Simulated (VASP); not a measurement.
# SnO (I-4m2) in VASP: single point with PBE

Aim: the single point of SnO with PBE.

Everything below comes from runs of VASP 6.6.1. Logs are shortened: lines on timing, memory, paths and dates and some standing lists are left out, and cuts for length are marked.

### Step 1. The cell of the first run

Symmetry: I-4m2, No. 119, tetragonal system. The conventional cell has a = 4.035 Å, b = 4.035 Å, c = 4.768 Å, α = 90.00°, β = 90.00°, γ = 90.00°. Within 3.1 Å of Sn (site symmetry -4m2) lie 4 O at 2.34 Å. O (site symmetry -4m2) has 4 Sn at 2.34 Å within 3.1 Å.

### Step 2. Single point, PBE (epitaxial xy strain +5.4%)

Contents of INCAR:

```
  PREC = Accurate
  ENCUT = 600
  EDIFF = 1E-6
  ISMEAR = -1
  SIGMA = 0.02
  LREAL = F
  LASPH = T
  NELM = 120
  ALGO = Normal
  ISIF = 2
  LWAVE = F
  LCHARG = T
  GGA = PE
  LELF = T
  LVHAR = T
  NBANDS = 17
  GGA_COMPAT = F
```

Contents of KPOINTS:

```
Automatic mesh
0
Gamma
  8 8 8
```

Contents of POSCAR:

```
SnO
1.0
    0.0000000000      2.8533750372      2.3838299459
    2.8533750372      0.0000000000      2.3838299459
    2.8533750372      2.8533750372      0.0000000000
Sn O
1 1
Direct
    0.0000000000      0.0000000000      0.0000000000
    0.2500000000      0.2500000000      0.2500000000
```

Potentials or basis: VASP PAW PBE potentials, release 64 (Sn_d, O).

Started as:

```console
> cat potpaw_PBE.64/Sn_d/POTCAR potpaw_PBE.64/O/POTCAR > POTCAR
> mpirun -np 1 vasp_std > vasp.out
```

OUTCAR:

```text
PREC = Accurate
   ENCUT = 600
   EDIFF = 1E-6
   ISMEAR = -1
   LREAL = F
   LASPH = T
   NELM = 120
   ISIF = 2
   GGA = PE

 ion  position               nearest neighbor table
   1  0.000  0.000  0.000-   2 2.34   2 2.34   2 2.34   2 2.34
   2  0.250  0.250  0.250-   1 2.34   1 2.34   1 2.34   1 2.34

  LATTYP: Found a body centered tetragonal cell.
 ALAT       =     4.0352816761
 C/A-ratio  =     1.1814937034

  Lattice vectors:

 A1 = (   0.0000000000,  -2.8533750372,  -2.3838299459)
 A2 = (   0.0000000000,   2.8533750372,  -2.3838299459)
 A3 = (   2.8533750372,   0.0000000000,   2.3838299459)

Analysis of symmetry for initial positions (statically):
=====================================================================
 Subroutine PRICEL returns:
 Original cell was already a primitive cell.

 Routine SETGRP: Setting up the symmetry group for a
 body centered tetragonal supercell.

 Subroutine GETGRP returns: Found  8 space group operations
 (whereof  8 operations were pure point group operations)
 out of a pool of 16 trial point group operations.

The static configuration has the point symmetry D_2d.

Analysis of symmetry for dynamics (positions and initial velocities):
=====================================================================
 Subroutine PRICEL returns:
 Original cell was already a primitive cell.

 Routine SETGRP: Setting up the symmetry group for a
 body centered tetragonal supercell.

 Subroutine GETGRP returns: Found  8 space group operations
 (whereof  8 operations were pure point group operations)
 out of a pool of 16 trial point group operations.

The dynamic configuration has the point symmetry D_2d.

 Subroutine INISYM returns: Found  8 space group operations
 (whereof  8 operations are pure point group operations),
 and found     1 'primitive' translations

----------------------------------------------------------------------------------------

                                     Primitive cell

  volume of cell :      38.8171

  direct lattice vectors                    reciprocal lattice vectors
     0.000000000  2.853375037  2.383829946    -0.175231084  0.175231084  0.209746505
     2.853375037  0.000000000  2.383829946     0.175231084 -0.175231084  0.209746505
     2.853375037  2.853375037  0.000000000     0.175231084  0.175231084 -0.209746505

  length of vectors
     3.718117039  3.718117039  4.035281676     0.324662073  0.324662073  0.324662073

  position of ions in fractional coordinates (direct lattice)
     0.000000000  0.000000000  0.000000000
     0.250000000  0.250000000  0.250000000

  ion indices of the primitive-cell ions
   primitive index   ion index
                 1           1
                 2           2

----------------------------------------------------------------------------------------

 KPOINTS: Automatic mesh

Automatic generation of k-mesh.
 Grid dimensions read from file:
 generate k-points for:    8    8    8

 Generating k-lattice:

  Cartesian coordinates                     Fractional coordinates (reciprocal lattice)
    -0.021903885  0.021903885  0.026218313     0.125000000  0.000000000  0.000000000
     0.021903885 -0.021903885  0.026218313     0.000000000  0.125000000  0.000000000
     0.021903885  0.021903885 -0.026218313     0.000000000  0.000000000  0.125000000

  Length of vectors
     0.040582759  0.040582759  0.040582759

  Shift w.r.t. Gamma in fractional coordinates (k-lattice)
     0.000000000  0.000000000  0.000000000

 Subroutine IBZKPT returns following result:
 ===========================================

 Found     59 irreducible k-points:

 Following reciprocal coordinates:
            Coordinates               Weight
  0.000000  0.000000  0.000000      1.000000
  0.125000 -0.000000  0.000000      8.000000
  0.250000 -0.000000  0.000000      8.000000
  0.375000 -0.000000  0.000000      8.000000
  0.500000 -0.000000  0.000000      4.000000
  0.125000  0.125000  0.000000      2.000000
[... 16 lines left out ...]
  0.250000 -0.000000  0.125000     16.000000
  0.375000 -0.000000  0.125000     16.000000
 [... further k-points ...]
   k-points           NKPTS =     59   k-points in BZ     NKDIM =     59   number of bands    NBANDS=     17
   number of dos      NEDOS =    301   number of ions     NIONS =      2
   total plane-waves  NPLWV =  28800
   dimension x,y,z NGX =    30 NGY =   30 NGZ =   32
   dimension x,y,z NGXF=    60 NGYF=   60 NGZF=   64
   ions per type =               1   1
   NGX,Y,Z   is equivalent  to a cutoff of  13.41, 13.41, 13.18 a.u.
   NGXF,Y,Z  is equivalent  to a cutoff of  26.83, 26.83, 26.37 a.u.
 SYSTEM =  unknown system
   PREC   = accura    normal or accurate (medium, high low for compatibility)
   ISTART =      0    job   : 0-new  1-cont  2-samecut
   ICHARG =      2    charge: 1-file 2-atom 10-const
   ISPIN  =      1    spin polarized calculation?
   LNONCOLLINEAR =      F non collinear calculations
   LSORBIT =      F    spin-orbit coupling
   LASPH  =      T    aspherical Exc in radial PAW
   ENCUT  =  600.0 eV  44.10 Ry    6.64 a.u.   7.43  7.43  8.06*2*pi/ulx,y,z
   NELM   =    120;   NELMIN=  2; NELMDL= -5     # of ELM steps
   EDIFF  = 0.1E-05   stopping-criterion for ELM
   LREAL  =      F    real-space projection
   EDIFFG = 0.1E-04   stopping-criterion for IOM
   NSW    =      0    number of steps for IOM
   IBRION =     -1    ionic relax: 0-MD 1-quasi-New 2-CG
   NFREE  =      0    steps in history (QN), initial steepest desc. (CG)
   ISIF   =      2    stress and relaxation
   ISYM   =      2    0-nonsym 1-usesym 2-fastsym
   POTIM  = 0.5000    time-step for ionic-motion
   TEBEG  =    0.0;   TEEND  =   0.0 temperature during run
   PSTRESS=    0.0 pullay stress
   NELECT =      20.0000    total number of electrons
   NUPDOWN=      -1.0000    fix difference up-down
   EMIN   =  10.00;   EMAX   =-10.00  energy-range for DOS
   EFERMI =   0.00;   METHOD = LEGACY
   ISMEAR =    -1;   SIGMA  =   0.02  broadening in eV -4-tet -1-fermi 0-gaus
   EFERMI_NEDOS =   21; number of points for ismear=-14 and -15
   IALGO  =     38    algorithm
   IMIX   =      4    mixing-type and parameters
     AMIX     =   0.40;   BMIX     =  1.00
     AMIX_MAG =   1.60;   BMIX_MAG =  1.00
  volume/ion in A,a.u.               =      19.41       130.98
  Fermi-wavevector in a.u.,A,eV,Ry     =   1.312433  2.480139 23.435771  1.722481
  Thomas-Fermi vector in A             =   2.442826
   LORBIT       =      0    0 simple, 1 ext, 2 COOP (PROOUT), +10 PAW based schemes
   GGA     = PE    functional components
   LHFCALC =     F    Hartree Fock is set to
   AEXX    =    0.0000 exact exchange contribution
   IVDW    =     0    specifies the selected vdW correction
   LEPSILON=     F    determine dielectric tensor
   LRPA    =     F    only Hartree local field effects (RPA)
 non-spin polarized calculation
  energy-cutoff  :      600.00
  volume of cell :       38.82
 maximum number of plane-waves:      1317
 NGX is ok and might be reduce to    30

 number of electron      20.0000002 magnetization

 Free energy of the ion-electron system (eV)
  ---------------------------------------------------
  ext. energy  EPLUGINS =         0.00000000
  ---------------------------------------------------
  free energy    TOTEN  =       -10.43513509 eV

  energy without entropy =      -10.43480686  energy(sigma->0) =      -10.43497097

 E-fermi :   6.3253     XC(G=0):  -9.7944

 val. band max:        6.3007890076   @ k =   0.3750   0.3750   0.0000
 cond. band min:       6.4006857344   @ k =  -0.3750   0.5000   0.1250
 fundamental gap:      0.0998967267
 Fermi energy:         6.3252948174

 k-point     1 :       0.0000    0.0000    0.0000
  band No.  band energies     occupation
      1     -15.4415      2.00000
      2     -15.4415      2.00000
      3     -15.3843      2.00000
      4     -15.3827      2.00000
      5     -15.3824      2.00000
      6     -12.6646      2.00000
[... 9 lines left out ...]
     16      17.0359      0.00000
     17      17.5429      0.00000

 k-point     2 :       0.1250   -0.0000    0.0000
  band No.  band energies     occupation
      1     -15.4533      2.00000
      2     -15.4362      2.00000
      3     -15.3922      2.00000
      4     -15.3798      2.00000
      5     -15.3797      2.00000
      6     -12.5772      2.00000
[... 9 lines left out ...]
     16      17.1299      0.00000
     17      18.8985      0.00000

 k-point     3 :       0.2500   -0.0000    0.0000
  band No.  band energies     occupation
      1     -15.4931      2.00000
      2     -15.4290      2.00000
      3     -15.3945      2.00000
      4     -15.3770      2.00000
      5     -15.3671      2.00000
      6     -12.3583      2.00000
[... 9 lines left out ...]
     16      18.5039      0.00000
     17      19.2673      0.00000

 k-point     4 :       0.3750   -0.0000    0.0000
  band No.  band energies     occupation
      1     -15.5363      2.00000
      2     -15.4277      2.00000
      3     -15.3962      2.00000
      4     -15.3697      2.00000
      5     -15.3483      2.00000
      6     -12.1264      2.00000
[... 9 lines left out ...]
     16      18.4857      0.00000
     17      19.1971      0.00000
[... 343 lines left out ...]
      1     -15.4703      2.00000
      2     -15.4282      2.00000
      3     -15.3836      2.00000
      4     -15.3804      2.00000
      5     -15.3784      2.00000
      6     -12.5614      2.00000
[... 9 lines left out ...]
     16      17.7109      0.00000
     17      18.2922      0.00000

 k-point    23 :       0.2500   -0.0000    0.1250
  band No.  band energies     occupation
      1     -15.5000      2.00000
      2     -15.4181      2.00000
      3     -15.3871      2.00000
      4     -15.3782      2.00000
      5     -15.3708      2.00000
      6     -12.3964      2.00000
[... 9 lines left out ...]
     16      18.3394      0.00000
     17      19.9551      0.00000

 k-point    24 :       0.3750   -0.0000    0.1250
  band No.  band energies     occupation
      1     -15.5336      2.00000
      2     -15.4182      2.00000
      3     -15.3917      2.00000
      4     -15.3710      2.00000
      5     -15.3578      2.00000
      6     -12.1679      2.00000
[... 9 lines left out ...]
     16      18.6969      0.00000
     17      20.0957      0.00000

 [... further k-points ...]

------------------------ aborting loop because EDIFF is reached ----------------------------------------

  FORCE on cell =-STRESS in cart. coord.  units (eV):
  Direction    XX          YY          ZZ          XY          YZ          ZX
  --------------------------------------------------------------------------------------
  -------------------------------------------------------------------------------------
  Total        0.6627647      0.6627647      0.5851462      0.0000000     -0.0000000      0.0000000
  in kB       27.3556476     27.3556476     24.1519372      0.0000000     -0.0000000      0.0000000
  external PRESSURE =      26.2877441 kB  Pullay stress =       0.0000000 kB

 VOLUME and BASIS-vectors are now :
 -----------------------------------------------------------------------------
  energy-cutoff  :      600.00
  volume of cell :       38.82
      direct lattice vectors                 reciprocal lattice vectors
     0.000000000  2.853375037  2.383829946    -0.175231084  0.175231084  0.209746505
     2.853375037  0.000000000  2.383829946     0.175231084 -0.175231084  0.209746505
     2.853375037  2.853375037  0.000000000     0.175231084  0.175231084 -0.209746505

 POSITION                                       TOTAL-FORCE (eV/Angst)
 -----------------------------------------------------------------------------------
      0.00000      0.00000      0.00000         0.000000      0.000000      0.000000
      1.42669      1.42669      1.19191        -0.000000     -0.000000     -0.000000
 -----------------------------------------------------------------------------------
    total drift:                               -0.000001     -0.000001      0.000005

  FREE ENERGIE OF THE ION-ELECTRON SYSTEM (eV)
  ---------------------------------------------------
  free  energy   TOTEN  =       -10.4351350891 eV

  energy  without entropy=      -10.4348068558  energy(sigma->0) =      -10.43497097
```

Run time: 50 s. Hardware: 1 thread of Intel Xeon 8481C, shared host; peak memory 0.2 GiB.

Results:

```
Free energy            : -10.4351 eV
Pressure               : 2.6 GPa
Band gap on the k mesh : zero (bands 10 and 11 overlap by 0.63 eV)
```

Stress tensor (GPa, compression positive):
```
2.74 0.00 0.00
0.00 2.74 0.00
0.00 0.00 2.42
```

Levels at points of the mesh, in eV from the Fermi level:
```
           k point  band 6  band 7  band 8  band 9  band 10  band 11  band 12  band 13  band 14  band 15
(0.00, 0.00, 0.00)  -18.99   -6.35   -3.83   -3.83    -3.38     4.37     4.92     4.92     9.34    10.71
(0.50, 0.00, 0.00)  -18.35   -8.01   -4.40   -3.82    -2.48     1.67     4.07     5.38     8.65    10.72
(0.50, 0.50, 0.00)  -18.04   -6.99   -5.31   -5.31    -0.83    -0.51     4.83     4.83     5.86    10.05
(0.50, 0.00, 0.50)  -18.25   -8.22   -4.62   -4.53    -0.58     0.13     4.62     5.54     6.53    10.03
```

Caveat: the cell differs from its parent crystal (epitaxial xy strain +5.4%); the structure was generated, so it needn't be the stable form of SnO; semilocal functionals underestimate gaps, and a narrow one can read as zero; spin-orbit coupling is left out, which moves the levels of the heavy elements.

The gap in the log of VASP goes by the Fermi energy; the results here count the filled bands.